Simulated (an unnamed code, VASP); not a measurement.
## One calculation of Li2O, two programs

File INCAR:

```
PREC = Accurate ; ENCUT = 750
EDIFF = 1E-6 ; ISMEAR = 0
SIGMA = 0.05 ; LREAL = False
LASPH = True ; NELM = 120
ALGO = Normal ; ISIF = 2
LWAVE = False ; LCHARG = True
GGA = PE ; LELF = True
LVHAR = True ; NBANDS = 13
GGA_COMPAT = False
```

File KPOINTS:

```
Automatic mesh
0
Gamma
  8 8 8
```

The input POSCAR:

```
Li2O
1.0
    0.0000000000      2.3129114561      2.3129114561
    2.3129114561      0.0000000000      2.3129114561
    2.3129114561      2.3129114561      0.0000000000
Li O
2 1
Direct
    0.2269986871      0.2500000000      0.2500000000
    0.7269986871      0.7500000000      0.7500000000
    0.0199548861      0.0000000000      0.0000000000
```

Input for the unnamed code:

```yaml
crystal:
  lattice:
    - [0.0, 2.3129114561, 2.3129114561]
    - [2.3129114561, 0.0, 2.3129114561]
    - [2.3129114561, 2.3129114561, 0.0]
  atoms:
    - { symbol: Li, position: [0.2269986871, 0.25, 0.25] }
    - { symbol: Li, position: [0.7269986871, 0.75, 0.75] }
    - { symbol: O, position: [0.0199548861, 0.0, 0.0] }
basis:
  ecutwfc: 520.0
kpoints:
  mp_grid: { grid: [8, 8, 8] }
hamiltonian:
  xc: pbe
scf:
  occupations: { method: gaussian, width: 0.05 }
output:
  forces: true
  stress: true
  eigenvalues: true
```

Change from the starting cell: mode 5 frozen in at -0.053 Å and mode 6 at -0.053 Å (largest displacements).

Alike in both runs: task single point; functional PBE; k mesh 8 × 8 × 8; occupations gaussian, width 0.05 eV; no spin polarisation.

|  | VASP | unnamed code |
| --- | --- | --- |
| version | VASP 6.6.1 | unnamed code |
| potentials or method | VASP PAW PBE potentials, release 64 (Li_sv, O), cutoff 750 eV | scalar-relativistic, plane waves, PAW |
| valence electrons in the cell | 12 | 12 |

|  | VASP | unnamed code | unnamed code less VASP |
| --- | --- | --- | --- |
| gap on the k mesh at the Fermi level (eV) | 4.93 | 4.94 | +0.013 |
| least direct gap on the mesh (eV) | 5.20 | 5.20 | 0.000 |
| pressure (GPa) | 0.7 | 1.0 | +0.27 |
| traceless stress, the component that is largest in VASP (GPa) | 1.05 | 1.00 | -0.055 |
| rms of the force components (eV/Å) | 0.307 | 0.296 | -0.0109 |

Atom by atom the forces differ by 0.011 eV/Å (rms over components).

Run times:

- unnamed code: 2.3 s of wall time on 1 thread of an Arm Neoverse V2, started by `dft run input.yaml --threads 1 --pin off --max-ram 2048MiB --backend cpu --events-out ev --progress --plain --runs-dir out`.

Each run was timed once on a shared host, so it is rough. A time includes anything else that the run computed. The unnamed code was a development build. These times show the scale of the cost.
